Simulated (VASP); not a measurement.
# Sn2HBr3 (P-4m2) in VASP: single point with PBE

Aim: the single point of Sn2HBr3 with PBE.

Program: VASP 6.6.1. These are calculated values, not measurements. Logs are shortened: lines on timing, memory, paths and dates and some standing lists are left out, and cuts for length are marked.

## Step 1: The cell of the first run

It takes space group P-4m2 (No. 115, tetragonal). The conventional cell has a = 4.356 Å, b = 4.356 Å, c = 8.357 Å, α = 90.00°, β = 90.00°, γ = 90.00°. Sn (site symmetry 2mm) has 2 H at 2.87 Å and 7 Br at 2.87 to 3.53 Å within 3.8 Å. H (site symmetry -4m2) has 4 Sn at 2.87 Å and 8 Br at 3.08 to 3.67 Å within 3.8 Å. Within 3.8 Å of Br (site symmetry -4m2) lie 4 Sn at 2.87 Å and 4 H at 3.08 Å and 4 Br at 3.67 Å. Br (site symmetry 2mm) has 5 Sn at 3.27 to 3.53 Å and 2 H at 3.67 Å and 10 Br at 3.67 to 4.36 Å within 4.4 Å.

The cell was generated, and may not be a known phase.

## Step 2: Single point, PBE

File INCAR:

```
SYSTEM = Sn2HBr3
ALGO     = Normal         ! electronic algorithm
EDIFF    = 1E-6           ! SCF threshold, eV
ENCUT    = 500            ! plane-wave cutoff, eV
GGA      = PE             ! functional
GGA_COMPAT= .FALSE.      
ISIF     = 2              ! what is computed and relaxed
ISMEAR   = 0              ! smearing method
LASPH    = .TRUE.         ! aspherical terms in the spheres
LCHARG   = .TRUE.         ! write CHGCAR
LELF     = .TRUE.         ! ELF
LREAL    = .FALSE.        ! projectors in reciprocal space
LVHAR    = .TRUE.       
LWAVE    = .FALSE.        ! write WAVECAR
NBANDS   = 34             ! bands
NELM     = 120            ! most SCF steps
PREC     = Accurate       ! precision mode
SIGMA    = 0.15           ! smearing width, eV
```

File KPOINTS:

```
k-points
0
G
  3 3 2
  0 0 0
```

File POSCAR:

```
Sn2HBr3
1.0
    4.3559293192      0.0000000000      0.0000000000
    0.0000000000      4.3559293192      0.0000000000
    0.0000000000      0.0000000000      8.3572592900
Sn H Br
2 1 3
Direct
    0.0000000000      0.5000000000      0.7766338887
    0.5000000000      0.0000000000      0.2233661113
    0.0000000000      0.0000000000      0.0000000000
    0.5000000000      0.5000000000      0.0000000000
    0.0000000000      0.5000000000      0.3541299756
    0.5000000000      0.0000000000      0.6458700244
```

Potentials or basis: VASP PAW PBE potentials, release 64 (Sn_d, H, Br).

On the command line:

```
$ cat potpaw_PBE.64/Sn_d/POTCAR potpaw_PBE.64/H/POTCAR potpaw_PBE.64/Br/POTCAR > POTCAR
$ mpirun -np 1 vasp_std > vasp.out
```

OUTCAR:

```text
SYSTEM = Sn2HBr3
   EDIFF = 1E-6
   ENCUT = 500
   GGA = PE
   ISIF = 2
   ISMEAR = 0
   LASPH = .TRUE.
   LREAL = .FALSE.
   NELM = 120
   PREC = Accurate

 ion  position               nearest neighbor table
   1  0.000  0.500  0.777-   4 2.87   4 2.87   6 3.27   6 3.27   6 3.27   6 3.27
   2  0.500  0.000  0.223-   4 2.87   4 2.87   5 3.27   5 3.27   5 3.27   5 3.27
   3  0.000  0.000  0.000-
   4  0.500  0.500  0.000-   1 2.87   2 2.87   2 2.87   1 2.87
   5  0.000  0.500  0.354-   2 3.27   2 3.27   2 3.27   2 3.27
   6  0.500  0.000  0.646-   1 3.27   1 3.27   1 3.27   1 3.27

  LATTYP: Found a simple tetragonal cell.
 ALAT       =     4.3559293192
 C/A-ratio  =     1.9185938700

  Lattice vectors:

 A1 = (   4.3559293192,   0.0000000000,   0.0000000000)
 A2 = (   0.0000000000,   4.3559293192,   0.0000000000)
 A3 = (   0.0000000000,   0.0000000000,   8.3572592900)

Analysis of symmetry for initial positions (statically):
=====================================================================
 Subroutine PRICEL returns:
 Original cell was already a primitive cell.

 Routine SETGRP: Setting up the symmetry group for a
 simple tetragonal supercell.

 Subroutine GETGRP returns: Found  8 space group operations
 (whereof  8 operations were pure point group operations)
 out of a pool of 16 trial point group operations.

The static configuration has the point symmetry D_2d.

Analysis of symmetry for dynamics (positions and initial velocities):
=====================================================================
 Subroutine PRICEL returns:
 Original cell was already a primitive cell.

 Routine SETGRP: Setting up the symmetry group for a
 simple tetragonal supercell.

 Subroutine GETGRP returns: Found  8 space group operations
 (whereof  8 operations were pure point group operations)
 out of a pool of 16 trial point group operations.

The dynamic configuration has the point symmetry D_2d.

 Subroutine INISYM returns: Found  8 space group operations
 (whereof  8 operations are pure point group operations),
 and found     1 'primitive' translations

----------------------------------------------------------------------------------------

                                     Primitive cell

  volume of cell :     158.5716

  direct lattice vectors                    reciprocal lattice vectors
     4.355929319  0.000000000  0.000000000     0.229572136  0.000000000  0.000000000
     0.000000000  4.355929319  0.000000000     0.000000000  0.229572136  0.000000000
     0.000000000  0.000000000  8.357259290     0.000000000  0.000000000  0.119656453

  length of vectors
     4.355929319  4.355929319  8.357259290     0.229572136  0.229572136  0.119656453

  position of ions in fractional coordinates (direct lattice)
     0.000000000  0.500000000  0.776633889
     0.500000000  0.000000000  0.223366111
     0.000000000  0.000000000  0.000000000
     0.500000000  0.500000000  0.000000000
     0.000000000  0.500000000  0.354129976
     0.500000000  0.000000000  0.645870024

  ion indices of the primitive-cell ions
   primitive index   ion index
                 1           1
                 2           2
                 3           3
                 4           4
                 5           5
                 6           6

----------------------------------------------------------------------------------------

 KPOINTS: k-points

Automatic generation of k-mesh.
 Grid dimensions read from file:
 generate k-points for:    3    3    2

 Generating k-lattice:

  Cartesian coordinates                     Fractional coordinates (reciprocal lattice)
     0.076524045  0.000000000  0.000000000     0.333333333  0.000000000  0.000000000
     0.000000000  0.076524045  0.000000000     0.000000000  0.333333333  0.000000000
     0.000000000  0.000000000  0.059828226     0.000000000  0.000000000  0.500000000

  Length of vectors
     0.076524045  0.076524045  0.059828226

  Shift w.r.t. Gamma in fractional coordinates (k-lattice)
     0.000000000  0.000000000  0.000000000

 Subroutine IBZKPT returns following result:
 ===========================================

 Found      6 irreducible k-points:

 Following reciprocal coordinates:
            Coordinates               Weight
  0.000000  0.000000  0.000000      1.000000
  0.333333  0.000000  0.000000      4.000000
  0.333333  0.333333  0.000000      4.000000
  0.000000  0.000000  0.500000      1.000000
  0.333333  0.000000  0.500000      4.000000
  0.333333  0.333333  0.500000      4.000000
   k-points           NKPTS =      6   k-points in BZ     NKDIM =      6   number of bands    NBANDS=     34
   number of dos      NEDOS =    301   number of ions     NIONS =      6
   total plane-waves  NPLWV =  65536
   dimension x,y,z NGX =    32 NGY =   32 NGZ =   64
   dimension x,y,z NGXF=    64 NGYF=   64 NGZF=  128
   ions per type =               2   1   3
   NGX,Y,Z   is equivalent  to a cutoff of  12.21, 12.21, 12.73 a.u.
   NGXF,Y,Z  is equivalent  to a cutoff of  24.43, 24.43, 25.46 a.u.
 SYSTEM =  Sn2HBr3
   PREC   = accura    normal or accurate (medium, high low for compatibility)
   ISTART =      0    job   : 0-new  1-cont  2-samecut
   ICHARG =      2    charge: 1-file 2-atom 10-const
   ISPIN  =      1    spin polarized calculation?
   LNONCOLLINEAR =      F non collinear calculations
   LSORBIT =      F    spin-orbit coupling
   LASPH  =      T    aspherical Exc in radial PAW
   ENCUT  =  500.0 eV  36.75 Ry    6.06 a.u.   7.94  7.94 15.24*2*pi/ulx,y,z
   NELM   =    120;   NELMIN=  2; NELMDL= -5     # of ELM steps
   EDIFF  = 0.1E-05   stopping-criterion for ELM
   LREAL  =      F    real-space projection
   EDIFFG = 0.1E-04   stopping-criterion for IOM
   NSW    =      0    number of steps for IOM
   IBRION =     -1    ionic relax: 0-MD 1-quasi-New 2-CG
   NFREE  =      0    steps in history (QN), initial steepest desc. (CG)
   ISIF   =      2    stress and relaxation
   ISYM   =      2    0-nonsym 1-usesym 2-fastsym
   POTIM  = 0.5000    time-step for ionic-motion
   TEBEG  =    0.0;   TEEND  =   0.0 temperature during run
   PSTRESS=    0.0 pullay stress
   NELECT =      50.0000    total number of electrons
   NUPDOWN=      -1.0000    fix difference up-down
   EMIN   =  10.00;   EMAX   =-10.00  energy-range for DOS
   EFERMI =   0.00;   METHOD = LEGACY
   ISMEAR =     0;   SIGMA  =   0.15  broadening in eV -4-tet -1-fermi 0-gaus
   EFERMI_NEDOS =   21; number of points for ismear=-14 and -15
   IALGO  =     38    algorithm
   IMIX   =      4    mixing-type and parameters
     AMIX     =   0.40;   BMIX     =  1.00
     AMIX_MAG =   1.60;   BMIX_MAG =  1.00
  volume/ion in A,a.u.               =      26.43       178.35
  Fermi-wavevector in a.u.,A,eV,Ry     =   1.114268  2.105661 16.892901  1.241593
  Thomas-Fermi vector in A             =   2.250861
   LORBIT       =      0    0 simple, 1 ext, 2 COOP (PROOUT), +10 PAW based schemes
   GGA     = PE    functional components
   LHFCALC =     F    Hartree Fock is set to
   AEXX    =    0.0000 exact exchange contribution
   IVDW    =     0    specifies the selected vdW correction
   LEPSILON=     F    determine dielectric tensor
   LRPA    =     F    only Hartree local field effects (RPA)
 non-spin polarized calculation
 Gauss-broadening in eV      SIGMA  =   0.15
  energy-cutoff  :      500.00
  volume of cell :      158.57
 maximum number of plane-waves:      4052
 NGX is ok and might be reduce to    32

 number of electron      49.9999999 magnetization

 Free energy of the ion-electron system (eV)
  ---------------------------------------------------
  ext. energy  EPLUGINS =         0.00000000
  ---------------------------------------------------
  free energy    TOTEN  =       -17.53660912 eV

  energy without entropy =      -17.53660912  energy(sigma->0) =      -17.53660912

 E-fermi :   3.8683     XC(G=0):  -8.9191

 val. band max:        3.1366580599   @ k =   0.3333   0.0000   0.0000
 cond. band min:       4.5968235952   @ k =   0.3333   0.0000   0.0000
 fundamental gap:      1.4601655354
 Fermi energy:         3.8682872438

 k-point     1 :       0.0000    0.0000    0.0000
  band No.  band energies     occupation
      1     -18.4330      2.00000
      2     -18.4292      2.00000
      3     -18.4285      2.00000
      4     -18.4285      2.00000
      5     -18.4124      2.00000
      6     -18.4102      2.00000
[... 26 lines left out ...]
     33       9.0116      0.00000
     34      10.7329      0.00000

 k-point     2 :       0.3333    0.0000    0.0000
  band No.  band energies     occupation
      1     -18.4402      2.00000
      2     -18.4282      2.00000
      3     -18.4279      2.00000
      4     -18.4200      2.00000
      5     -18.4102      2.00000
      6     -18.4100      2.00000
[... 26 lines left out ...]
     33      10.2975      0.00000
     34      10.6100      0.00000

 k-point     3 :       0.3333    0.3333    0.0000
  band No.  band energies     occupation
      1     -18.4465      2.00000
      2     -18.4299      2.00000
      3     -18.4183      2.00000
      4     -18.4183      2.00000
      5     -18.4139      2.00000
      6     -18.4138      2.00000
[... 26 lines left out ...]
     33      10.8006      0.00000
     34      10.8790      0.00000

 k-point     4 :       0.0000    0.0000    0.5000
  band No.  band energies     occupation
      1     -18.4330      2.00000
      2     -18.4291      2.00000
      3     -18.4284      2.00000
      4     -18.4284      2.00000
      5     -18.4129      2.00000
      6     -18.4098      2.00000
[... 26 lines left out ...]
     33       9.5411      0.00000
     34      10.7119      0.00000

 k-point     5 :       0.3333    0.0000    0.5000
  band No.  band energies     occupation
      1     -18.4402      2.00000
      2     -18.4282      2.00000
      3     -18.4280      2.00000
      4     -18.4200      2.00000
      5     -18.4103      2.00000
      6     -18.4100      2.00000
[... 26 lines left out ...]
     33      10.7652      0.00000
     34      10.8132      0.00000

 k-point     6 :       0.3333    0.3333    0.5000
  band No.  band energies     occupation
      1     -18.4463      2.00000
      2     -18.4302      2.00000
      3     -18.4184      2.00000
      4     -18.4181      2.00000
      5     -18.4138      2.00000
      6     -18.4137      2.00000
[... 26 lines left out ...]
     33      10.4696      0.00000
     34      10.8494      0.00000

------------------------ aborting loop because EDIFF is reached ----------------------------------------

  FORCE on cell =-STRESS in cart. coord.  units (eV):
  Direction    XX          YY          ZZ          XY          YZ          ZX
  --------------------------------------------------------------------------------------
  -------------------------------------------------------------------------------------
  Total        0.0237118      0.0237118     -0.2563521      0.0000000      0.0000000      0.0000000
  in kB        0.2395799      0.2395799     -2.5901319      0.0000000      0.0000000      0.0000000
  external PRESSURE =      -0.7036573 kB  Pullay stress =       0.0000000 kB

 VOLUME and BASIS-vectors are now :
 -----------------------------------------------------------------------------
  energy-cutoff  :      500.00
  volume of cell :      158.57
      direct lattice vectors                 reciprocal lattice vectors
     4.355929319  0.000000000  0.000000000     0.229572136  0.000000000  0.000000000
     0.000000000  4.355929319  0.000000000     0.000000000  0.229572136  0.000000000
     0.000000000  0.000000000  8.357259290     0.000000000  0.000000000  0.119656453

 POSITION                                       TOTAL-FORCE (eV/Angst)
 -----------------------------------------------------------------------------------
      0.00000      2.17796      6.49053        -0.000000     -0.000000     -0.011602
      2.17796      0.00000      1.86673        -0.000000     -0.000000      0.011602
      0.00000      0.00000      0.00000        -0.000000     -0.000000      0.000000
      2.17796      2.17796      0.00000        -0.000000      0.000000      0.000000
      0.00000      2.17796      2.95956        -0.000000     -0.000000      0.035476
      2.17796      0.00000      5.39770         0.000000     -0.000000     -0.035476
 -----------------------------------------------------------------------------------
    total drift:                                0.000000     -0.000000      0.000000

  FREE ENERGIE OF THE ION-ELECTRON SYSTEM (eV)
  ---------------------------------------------------
  free  energy   TOTEN  =       -17.5366091229 eV

  energy  without entropy=      -17.5366091229  energy(sigma->0) =      -17.53660912
```

It took 33 s on 1 thread of Intel Xeon (Emerald Rapids), shared host; peak memory 0.24 GiB.

Results:

- Free energy: -17.5366 eV
- Pressure: -0.1 GPa
- Largest force: 0.035 eV/Å
- Band gap on the k mesh: 1.46 eV

Forces on the atoms (eV/Å):
```
Sn   0.000  0.000 -0.012
Sn   0.000  0.000  0.012
H    0.000  0.000  0.000
Br   0.000  0.000  0.000
Br   0.000  0.000  0.035
Br   0.000  0.000 -0.035
```

Caveat: the k points lie up to 0.48 Å⁻¹ apart; spin-orbit coupling is left out, which moves the levels of the heavy elements. A k mesh can miss the band edges.
